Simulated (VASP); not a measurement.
# Sn7HO16 (a cell with a defect) in VASP: notebook

The runs below take Sn7HO16 (a cell with a defect) through single point, with PBE.

All numbers are computed with VASP 6.6.1; they aren't measurements. Logs are shortened: lines on timing, memory, paths and dates and some standing lists are left out, and cuts for length are marked.

**1. The cell of the first run**

The cell holds a defect, 24 atoms: a = 6.827 Å, b = 6.827 Å, c = 6.476 Å, α = 90.00°, β = 90.00°, γ = 90.00°.

**2. Single point, PBE**

The input, INCAR:

```
PREC = Accurate ; ENCUT = 520
EDIFF = 1E-6 ; ISMEAR = -1
SIGMA = 0.01 ; LREAL = F
LASPH = T ; NELM = 120
ALGO = Normal ; ISIF = 2
LWAVE = F ; LCHARG = T
GGA = PE ; LELF = T
LVHAR = T ; NELECT = 198.0
NBANDS = 116 ; GGA_COMPAT = F
```

The input, KPOINTS:

```
Automatic mesh
0
Gamma
  1 1 1
  0.25 0.25 0.25
```

The input, POSCAR:

```
Sn7HO16
1.0
    4.8274600320      4.8274600320      0.0000000000
   -4.8274600320      4.8274600320      0.0000000000
    0.0000000000      0.0000000000      6.4759066843
Sn O H
7 16 1
Direct
    0.0006855326      0.5010243852      0.2513844710
    0.4995497519      0.0037641629      0.2453651955
   -0.0022894731      0.0019741338     -0.0009712940
    0.4996012524      0.5049784662     -0.0010305135
    0.0011613585      0.5012220407      0.7468573517
    0.4993508614      0.0041665597      0.7521120603
   -0.0002687721      0.0015129731      0.4990509727
    0.0000830774      0.8085476459      0.2500301505
    0.5118922702      0.2987165532      0.2336290083
   -0.0078837889      0.1944961810      0.2501466166
    0.4926015361      0.7103709619      0.2311867227
    0.2923240719      0.0148725406     -0.0015001796
    0.8141306546      0.5083582777     -0.0003374470
    0.1879767555      0.4947480089     -0.0011021413
    0.7040346271     -0.0030225120     -0.0011907447
   -0.0002021609      0.8086052953      0.7482838395
    0.5131331088      0.2999320021      0.7627611459
   -0.0075805522      0.1946053081      0.7478358010
    0.4927534755      0.7107635777      0.7668943667
    0.3009931222      0.0093622006      0.4986999315
    0.7939704114      0.5051747757      0.5003695012
    0.1733052985      0.5010474557      0.4987197985
    0.6972488730     -0.0004616312      0.4990670429
    0.6575674899      0.4575988579      0.5035793282
```

Potentials or basis: VASP PAW PBE potentials, release 64 (Sn_d, O, H).

On the command line:

```sh
cat potpaw_PBE.64/Sn_d/POTCAR potpaw_PBE.64/O/POTCAR potpaw_PBE.64/H/POTCAR > POTCAR
mpirun -np 1 vasp_std > vasp.out
```

OUTCAR:

```text
PREC = Accurate
   ENCUT = 520
   EDIFF = 1E-6
   ISMEAR = -1
   LREAL = F
   LASPH = T
   NELM = 120
   ISIF = 2
   GGA = PE
   NELECT = 198.0

 ion  position               nearest neighbor table
   1  0.001  0.501  0.251-  22 1.99  13 2.07  14 2.08  10 2.09   8 2.10  21 2.14   5 3.21   5 3.27

   2  0.500  0.004  0.245-  11 2.01   9 2.02  15 2.12  23 2.13  20 2.13  12 2.14   6 3.19   6 3.28
                             3 3.76
   3  0.998  0.002  0.999-  15 2.01  12 2.01  10 2.09  18 2.09  16 2.09   8 2.09   7 3.24   7 3.24
                             2 3.76
   4  0.500  0.505  0.999-  11 2.06  19 2.06   9 2.07  17 2.08  14 2.13  13 2.15
   5  0.001  0.501  0.747-  22 1.99  14 2.07  13 2.08  18 2.09  16 2.10  21 2.13   1 3.21   1 3.27

   6  0.499  0.004  0.752-  19 2.01  17 2.02  15 2.12  23 2.12  20 2.13  12 2.13   2 3.19   2 3.28

   7  1.000  0.002  0.499-  20 2.06  23 2.07  18 2.08   8 2.08  10 2.08  16 2.08   3 3.24   3 3.24

   8  0.000  0.809  0.250-   7 2.08   3 2.09   1 2.10
   9  0.512  0.299  0.234-   2 2.02   4 2.07
  10  0.992  0.194  0.250-   7 2.08   3 2.09   1 2.09
  11  0.493  0.710  0.231-   2 2.01   4 2.06
  12  0.292  0.015  0.998-   3 2.01   6 2.13   2 2.14
  13  0.814  0.508  1.000-   1 2.07   5 2.08   4 2.15
  14  0.188  0.495  0.999-   5 2.07   1 2.08   4 2.13
  15  0.704  0.997  0.999-   3 2.01   2 2.12   6 2.12
  16  1.000  0.809  0.748-   7 2.08   3 2.09   5 2.10
  17  0.513  0.300  0.763-   6 2.02   4 2.08
  18  0.992  0.195  0.748-   7 2.08   3 2.09   5 2.09
  19  0.493  0.711  0.767-   6 2.01   4 2.06
  20  0.301  0.009  0.499-   7 2.06   6 2.13   2 2.13
  21  0.794  0.505  0.500-  24 0.99   5 2.13   1 2.14
  22  0.173  0.501  0.499-   1 1.99   5 1.99
  23  0.697  1.000  0.499-   7 2.07   6 2.12   2 2.13
  24  0.658  0.458  0.504-  21 0.99

  LATTYP: Found a simple tetragonal cell.
 ALAT       =     6.8270594491
 C/A-ratio  =     0.9485645661

  Lattice vectors:

 A1 = (   4.8274600320,   4.8274600320,   0.0000000000)
 A2 = (  -4.8274600320,   4.8274600320,   0.0000000000)
 A3 = (   0.0000000000,   0.0000000000,   6.4759066843)

Analysis of symmetry for initial positions (statically):
=====================================================================
 Subroutine PRICEL returns:
 Original cell was already a primitive cell.

 Routine SETGRP: Setting up the symmetry group for a
 simple tetragonal supercell.

 Subroutine GETGRP returns: Found  1 space group operations
 (whereof  1 operations were pure point group operations)
 out of a pool of 16 trial point group operations.

The static configuration has the point symmetry C_1 .

Analysis of symmetry for dynamics (positions and initial velocities):
=====================================================================
 Subroutine PRICEL returns:
 Original cell was already a primitive cell.

 Routine SETGRP: Setting up the symmetry group for a
 simple tetragonal supercell.

 Subroutine GETGRP returns: Found  1 space group operations
 (whereof  1 operations were pure point group operations)
 out of a pool of 16 trial point group operations.

The dynamic configuration has the point symmetry C_1 .

 Subroutine INISYM returns: Found  1 space group operations
 (whereof  1 operations are pure point group operations),
 and found     1 'primitive' translations

----------------------------------------------------------------------------------------

                                     Primitive cell

  volume of cell :     301.8339

  direct lattice vectors                    reciprocal lattice vectors
     4.827460032  4.827460032  0.000000000     0.103574136  0.103574136  0.000000000
    -4.827460032  4.827460032  0.000000000    -0.103574136  0.103574136  0.000000000
     0.000000000  0.000000000  6.475906684     0.000000000  0.000000000  0.154418531

  length of vectors
     6.827059449  6.827059449  6.475906684     0.146475947  0.146475947  0.154418531

  position of ions in fractional coordinates (direct lattice)
     0.000685533  0.501024385  0.251384471
     0.499549752  0.003764163  0.245365195
     0.997710527  0.001974134  0.999028706
     0.499601252  0.504978466  0.998969487
     0.001161358  0.501222041  0.746857352
     0.499350861  0.004166560  0.752112060
[... 16 lines left out ...]
     0.697248873  0.999538369  0.499067043
     0.657567490  0.457598858  0.503579328

  ion indices of the primitive-cell ions
   primitive index   ion index
                 1           1
                 2           2
                 3           3
                 4           4
                 5           5
                 6           6
[... 16 lines left out ...]
                23          23
                24          24

----------------------------------------------------------------------------------------

 KPOINTS: Automatic mesh

Automatic generation of k-mesh.
 Grid dimensions read from file:
 generate k-points for:    1    1    1

 Generating k-lattice:

[... 51 lines left out ...]
   NELECT =     198.0000    total number of electrons
   NUPDOWN=      -1.0000    fix difference up-down
   EMIN   =  10.00;   EMAX   =-10.00  energy-range for DOS
   EFERMI =   0.00;   METHOD = LEGACY
   ISMEAR =    -1;   SIGMA  =   0.01  broadening in eV -4-tet -1-fermi 0-gaus
   EFERMI_NEDOS =   21; number of points for ismear=-14 and -15
   IALGO  =     38    algorithm
   IMIX   =      4    mixing-type and parameters
     AMIX     =   0.40;   BMIX     =  1.00
     AMIX_MAG =   1.60;   BMIX_MAG =  1.00
  volume/ion in A,a.u.               =      12.58        84.87
  Fermi-wavevector in a.u.,A,eV,Ry     =   1.422462  2.688063 27.529991  2.023397
  Thomas-Fermi vector in A             =   2.543163
   LORBIT       =      0    0 simple, 1 ext, 2 COOP (PROOUT), +10 PAW based schemes
   GGA     = PE    functional components
   LHFCALC =     F    Hartree Fock is set to
   AEXX    =    0.0000 exact exchange contribution
   IVDW    =     0    specifies the selected vdW correction
   LEPSILON=     F    determine dielectric tensor
   LRPA    =     F    only Hartree local field effects (RPA)
 non-spin polarized calculation
  energy-cutoff  :      520.00
  volume of cell :      301.83
 maximum number of plane-waves:      8114
 NGX is ok and might be reduce to    50

 number of electron     198.0000011 magnetization

 Free energy of the ion-electron system (eV)
  ---------------------------------------------------
  ext. energy  EPLUGINS =         0.00000000
  ---------------------------------------------------
  free energy    TOTEN  =      -126.30062387 eV

  energy without entropy =     -126.30062387  energy(sigma->0) =     -126.30062387

 E-fermi :   5.3689     XC(G=0): -10.7399

 val. band max:        5.0745426040   @ k =   0.2500  -0.2500   0.2500
 cond. band min:       7.3057899490   @ k =  -0.2500   0.2500   0.2500
 fundamental gap:      2.2312473450
 Fermi energy:         5.3689085619

 k-point     1 :       0.2500    0.2500    0.2500
  band No.  band energies     occupation
      1     -17.0400      2.00000
      2     -16.9734      2.00000
      3     -16.7853      2.00000
      4     -16.7453      2.00000
      5     -16.7010      2.00000
      6     -16.4690      2.00000
[... 103 lines left out ...]
    110      12.5064      0.00000
    111      12.8682      0.00000

 k-point     2 :      -0.2500    0.2500    0.2500
  band No.  band energies     occupation
      1     -17.0400      2.00000
      2     -16.9733      2.00000
      3     -16.7852      2.00000
      4     -16.7456      2.00000
      5     -16.7010      2.00000
      6     -16.4691      2.00000
[... 103 lines left out ...]
    110      12.5197      0.00000
    111      12.8667      0.00000

 k-point     3 :      -0.2500   -0.2500    0.2500
  band No.  band energies     occupation
      1     -17.0398      2.00000
      2     -16.9737      2.00000
      3     -16.7851      2.00000
      4     -16.7456      2.00000
      5     -16.7009      2.00000
      6     -16.4688      2.00000
[... 103 lines left out ...]
    110      12.5045      0.00000
    111      12.8732      0.00000

 k-point     4 :       0.2500   -0.2500    0.2500
  band No.  band energies     occupation
      1     -17.0398      2.00000
      2     -16.9737      2.00000
      3     -16.7853      2.00000
      4     -16.7454      2.00000
      5     -16.7009      2.00000
      6     -16.4686      2.00000
[... 103 lines left out ...]
    110      12.5208      0.00000
    111      12.8629      0.00000
 [bands above 111 left out]

------------------------ aborting loop because EDIFF is reached ----------------------------------------

  FORCE on cell =-STRESS in cart. coord.  units (eV):
  Direction    XX          YY          ZZ          XY          YZ          ZX
  --------------------------------------------------------------------------------------
  -------------------------------------------------------------------------------------
  Total       36.0266587     35.7992373     38.4259739      4.6220464      0.1786744      0.0229007
  in kB      191.2346638    190.0274784    203.9705723     24.5344840      0.9484293      0.1215604
  external PRESSURE =     195.0775715 kB  Pullay stress =       0.0000000 kB

 VOLUME and BASIS-vectors are now :
 -----------------------------------------------------------------------------
  energy-cutoff  :      520.00
  volume of cell :      301.83
      direct lattice vectors                 reciprocal lattice vectors
     4.827460032  4.827460032  0.000000000     0.103574136  0.103574136  0.000000000
    -4.827460032  4.827460032  0.000000000    -0.103574136  0.103574136  0.000000000
     0.000000000  0.000000000  6.475906684     0.000000000  0.000000000  0.154418531

 POSITION                                       TOTAL-FORCE (eV/Angst)
 -----------------------------------------------------------------------------------
     -2.41537      2.42198      1.62794        -0.003305     -0.006517      0.006466
      2.39339      2.42973      1.58896         0.002770     -0.018067      0.013006
      4.80688      4.82594      6.46962         0.007222     -0.001451     -0.003324
     -0.02596      4.84957      6.46923        -0.003966     -0.013705     -0.002604
     -2.41402      2.42524      4.83658        -0.003817     -0.015198      0.012347
      2.39048      2.43071      4.87061        -0.010411      0.021713     -0.010359
[... 16 lines left out ...]
     -1.45929      8.19117      3.23191        -0.019828      0.010241     -0.018215
      0.96534      5.38342      3.26113        -0.027832     -0.053426     -0.008608
 -----------------------------------------------------------------------------------
    total drift:                                0.001726     -0.001924     -0.000720

  FREE ENERGIE OF THE ION-ELECTRON SYSTEM (eV)
  ---------------------------------------------------
  free  energy   TOTEN  =      -126.3006238740 eV

  energy  without entropy=     -126.3006238740  energy(sigma->0) =     -126.30062387
```

Wall time 6 min (1 thread of Intel Xeon (Emerald Rapids), shared host); peak memory 0.4 GiB.

Results:

- Free energy: -126.3006 eV
- Largest force: 0.093 eV/Å

Forces in eV/Å, atoms in the order of the input:
```
Sn  -0.003 -0.007  0.006
Sn   0.003 -0.018  0.013
Sn   0.007 -0.001 -0.003
Sn  -0.004 -0.014 -0.003
Sn  -0.004 -0.015  0.012
Sn  -0.010  0.022 -0.010
Sn   0.009 -0.005  0.006
O   -0.007 -0.023 -0.010
O   -0.046  0.040  0.044
O   -0.011  0.018  0.003
O    0.031  0.002  0.033
O    0.021 -0.010  0.011
O   -0.017 -0.027 -0.035
O    0.014  0.027  0.016
O   -0.029  0.017 -0.004
O    0.005 -0.015 -0.007
O   -0.018 -0.009 -0.031
O   -0.008  0.015  0.005
O    0.043 -0.015 -0.030
O    0.016 -0.007  0.011
O   -0.005 -0.002 -0.014
O    0.061  0.069  0.013
O   -0.020  0.010 -0.018
H   -0.028 -0.053 -0.009
```

Levels at points of the mesh, in eV from the Fermi level:
```
           k point  band 95  band 96  band 97  band 98  band 99  band 100  band 101  band 102  band 103  band 104
(0.25, 0.25, 0.25)    -0.83    -0.69    -0.62    -0.46    -0.30      1.96      3.49      3.78      3.86      4.19
```

Caveat: the cell carries a net charge on a neutralising background, which shifts energy and pressure; the cell is charged against a uniform background, so pressure and absolute levels hang on convention; spin-orbit coupling is left out, which moves the levels of the heavy elements.

**3. Single point, PBE**

The input, INCAR:

```
PREC = Accurate
ENCUT = 520
EDIFF = 1E-6
ISMEAR = -1
SIGMA = 0.01
LREAL = F
LASPH = T
NELM = 120
ALGO = Normal
ISIF = 2
LWAVE = F
LCHARG = T
GGA = PE
LELF = T
LVHAR = T
NELECT = 196.0
NBANDS = 116
GGA_COMPAT = F
```

KPOINTS is that of step 2.

The input, POSCAR:

```
Sn7HO16
1.0
    4.8274600300      4.8274600300      0.0000000000
   -4.8274600300      4.8274600300      0.0000000000
    0.0000000000      0.0000000000      6.4759066800
Sn O H
7 16 1
Direct
    0.0029899367      0.4990324098      0.2503710829
    0.4984898970     -0.0037917475      0.2487400256
   -0.0000761686     -0.0015498046     -0.0009987973
    0.5031940405      0.4999962346     -0.0023751741
    0.0066522578      0.4990091775      0.7466672593
    0.4987419107     -0.0040666473      0.7495736069
   -0.0005046999     -0.0004451553      0.4988721771
   -0.0068244257      0.8059958852      0.2498417653
    0.4993032936      0.2939620322      0.2294059520
    0.0032764551      0.1915249834      0.2487132247
    0.5218061236      0.6995423111      0.2343307533
    0.2998195977     -0.0120489240     -0.0014354735
    0.8143184426      0.4909379352     -0.0019506104
    0.1946094290      0.5072866722     -0.0008128842
    0.6987251746      0.0043591180     -0.0000982818
   -0.0066649200      0.8061623382      0.7484350362
    0.4936738922      0.2931555233      0.7671728482
    0.0028372945      0.1916314774      0.7487409895
    0.5145261208      0.6990048538      0.7606069823
    0.3041411414     -0.0066143558      0.4984667552
    0.7994249231      0.4874797376      0.5006053803
    0.1829993339      0.5035711595      0.4968229370
    0.6945043999      0.0016243104      0.4995061563
    0.6659779612      0.5418563256      0.5010121751
```

Potentials or basis: VASP PAW PBE potentials, release 64 (Sn_d, O, H).

On the command line:

```sh
cat potpaw_PBE.64/Sn_d/POTCAR potpaw_PBE.64/O/POTCAR potpaw_PBE.64/H/POTCAR > POTCAR
mpirun -np 1 vasp_std > vasp.out
```

It took 7.6 min on 1 thread of Intel Xeon 8481C, shared host; peak memory 0.41 GiB.

The run converged. Its results:

| Quantity | Value |
| --- | --- |
| Free energy | -135.5346 eV |
| Largest force | 0.130 eV/Å |

Forces on the atoms (eV/Å):
```
Sn  -0.002 -0.022 -0.005
Sn  -0.009  0.010  0.007
Sn  -0.016 -0.007 -0.006
Sn  -0.017  0.006  0.034
Sn  -0.026 -0.030  0.013
Sn   0.005 -0.012 -0.017
Sn   0.005  0.008  0.007
O    0.010 -0.006 -0.019
O   -0.018  0.012 -0.011
O   -0.033  0.022  0.011
O   -0.010 -0.075  0.027
O   -0.006  0.009  0.062
O   -0.056  0.019 -0.049
O    0.042  0.006  0.027
O    0.034 -0.015 -0.073
O    0.026 -0.030 -0.018
O   -0.010  0.071  0.010
O   -0.010  0.023  0.012
O    0.052 -0.005 -0.016
O   -0.003 -0.023  0.009
O    0.005  0.035 -0.044
O    0.114  0.033  0.052
O   -0.006  0.021 -0.018
H   -0.073 -0.049  0.005
```

Levels at points of the mesh, in eV from the Fermi level:
```tsv
k point	band 95	band 96	band 97	band 98	band 99	band 100	band 101	band 102
(0.25, 0.25, 0.25)	-0.30	-0.28	-0.21	-0.02	0.06	2.99	4.60	4.84
```

Caveat: the cell carries a net charge on a neutralising background, which shifts energy and pressure; the cell is charged against a uniform background, so pressure and absolute levels hang on convention; spin-orbit coupling is left out, which moves the levels of the heavy elements.

**4. Single point, PBE**

The input, INCAR:

```
SYSTEM = Sn7HO16
  ALGO = Normal
  EDIFF = 1E-6
  ENCUT = 520
  GGA = PE
  GGA_COMPAT = .False.
  ISIF = 2
  ISMEAR = -1
  LASPH = .True.
  LCHARG = .False.
  LREAL = .False.
  LWAVE = .False.
  NBANDS = 116
  NELECT = 196.0
  NELM = 120
  PREC = Accurate
  SIGMA = 0.01
```

The input, KPOINTS:

```
k-points
0
Gamma
  1 1 1
  0 0 0
```

POSCAR: that of step 3 with these lines changed.

```diff
@@ -2,5 +2,5 @@
 1.0
-    4.8274600300      4.8274600300      0.0000000000
-   -4.8274600300      4.8274600300      0.0000000000
-    0.0000000000      0.0000000000      6.4759066800
+    4.8274600320      4.8274600320      0.0000000000
+   -4.8274600320      4.8274600320      0.0000000000
+    0.0000000000      0.0000000000      6.4759066843
 Sn O H
```

On the command line:

```sh
cat potpaw_PBE.64/Sn_d/POTCAR potpaw_PBE.64/O/POTCAR potpaw_PBE.64/H/POTCAR > POTCAR
mpirun -np 1 vasp_gam > vasp.out
```

Run time: 74 s. Hardware: 1 thread of Intel Xeon 8481C, shared host; peak memory 0.33 GiB.

The run converged. Its results:

- Free energy: -133.4601 eV
- Largest force: 0.189 eV/Å

Forces in eV/Å, atoms in the order of the input:
```
Sn  -0.043 -0.078 -0.054
Sn  -0.022  0.068 -0.087
Sn  -0.015  0.008 -0.006
Sn   0.028 -0.082  0.037
Sn  -0.078 -0.104  0.064
Sn  -0.037  0.034  0.067
Sn  -0.005 -0.003  0.009
O    0.011  0.069  0.037
O    0.055 -0.013 -0.013
O    0.006  0.009  0.081
O   -0.091 -0.029 -0.059
O   -0.059 -0.050  0.052
O    0.038  0.181 -0.038
O    0.066 -0.010  0.014
O    0.102  0.017 -0.056
O    0.025  0.043 -0.075
O    0.062  0.042  0.015
O    0.027  0.011 -0.061
O   -0.037  0.032  0.064
O    0.052  0.049  0.016
O   -0.099  0.032 -0.044
O   -0.016 -0.165  0.048
O   -0.058 -0.087 -0.018
H    0.086  0.027  0.007
```

Levels at points of the mesh, in eV from the Fermi level:
| k point | band 96 | band 97 | band 98 | band 99 | band 100 | band 101 |
| --- | --- | --- | --- | --- | --- | --- |
| (0.00, 0.00, 0.00) | -0.43 | -0.35 | -0.02 | 0.02 | 1.11 | 4.15 |

Caveat: the k points lie up to 0.97 Å⁻¹ apart, too coarse for converged energies, forces and pressures; the cell carries a net charge on a neutralising background, which shifts energy and pressure; the cell is charged against a uniform background, so pressure and absolute levels hang on convention; spin-orbit coupling is left out, which moves the levels of the heavy elements.
